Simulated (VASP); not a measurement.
Input of a VASP 6.6.1 run:

File INCAR:

```
  PREC = Accurate
  ENCUT = 520
  EDIFF = 1E-6
  ISMEAR = -1
  SIGMA = 0.05
  LREAL = False
  LASPH = True
  NELM = 120
  ALGO = Normal
  ISIF = 2
  LWAVE = False
  LCHARG = False
  GGA = PE
  NBANDS = 114
  GGA_COMPAT = False
  NELMDL = -8
```

The input KPOINTS:

```
regular mesh
0
Gamma
  2 2 1
```

POSCAR

```
CaF2
1.0
    5.3604000000      0.0000000000      0.0000000000
    0.0000000000      5.3604000000      0.0000000000
    0.0000000000      0.0000000000     22.3807000000
Ca F
8 16
Direct
    0.0000000000      0.0000000000      0.0446813549
   -0.0258189687      0.5433922842      0.1948062393
    0.4603947467      0.0336355496      0.2040686842
    0.5000000000      0.5000000000      0.0446813549
    0.0190657414     -0.0593985523      0.3282873190
    0.0022013283      0.4709350049      0.4486365485
    0.4705245877     -0.0746586076      0.4668799457
    0.5042347586      0.5099805985      0.3185512517
    0.2241064100      0.7084919036      0.2542324413
    0.0531303634      0.1442802776      0.2069372272
    0.2500000000      0.2500000000      0.1045588386
    0.2500000000      0.7500000000      0.1045588386
    0.7500000000      0.7500000000      0.1045588386
    0.7500000000      0.2500000000      0.1045588386
    0.5794530259      0.4052122976      0.2045914560
    0.7445899560      0.8202372957      0.2567077884
    0.2696440564      0.6514998881      0.5137998365
    0.1238340422      0.0994701888      0.4347049020
    0.4051376763      0.1068763525      0.3070100578
    0.2615476457      0.6450451459      0.3813151510
    0.7505223491      0.7808372510      0.3928831538
    0.8654018357      0.3410379822      0.3285241302
    0.6251772256      0.3024028058      0.4737787469
    0.7493284083      0.7613424371      0.5276912697
```

Potentials or basis: VASP PAW PBE potentials, release 64 (Ca_sv, F).

Launch:

```console
$ cat potpaw_PBE.64/Ca_sv/POTCAR potpaw_PBE.64/F/POTCAR > POTCAR
$ mpirun -np 1 vasp_std > vasp.out
```

Predict the largest force.

4.118 eV/Å.

Estimate the band gap on the k mesh.

zero (bands 96 and 97 overlap by 0.03 eV).

Forces on the atoms (eV/Å):
```
Ca  -0.031  0.215  4.089
Ca  -0.951 -0.696 -0.912
Ca  -0.303 -0.517  0.004
Ca   0.030 -0.178  4.114
Ca   0.030  0.956  0.237
Ca  -1.114  0.650  0.710
Ca   0.922  0.269 -0.451
Ca   1.088 -0.209 -1.054
F    0.723  0.016  0.354
F    0.291  0.053  0.114
F    0.134  0.076 -2.377
F   -0.087 -0.007 -1.535
F    0.097  0.016 -1.659
F    0.077 -0.080 -2.542
F   -0.048  0.735  0.405
F   -0.064 -0.685 -0.095
F   -0.758 -0.526  0.356
F    0.077 -0.277 -0.481
F   -0.364  0.328  0.030
F   -0.798  0.585  0.910
F   -0.340 -0.456  0.069
F    0.706 -0.149  0.152
F    0.222  0.146 -0.355
F    0.463 -0.265 -0.084
```

Caveat: the k points lie up to 0.59 Å⁻¹ apart; the atoms stand as in a frame of molecular dynamics; there is no dipole correction, which matters where the two faces differ.

The PBE single point behind this (24 atoms in its input) took 24 min on one MPI rank of virtual AMD Turin. The host was shared with other jobs.
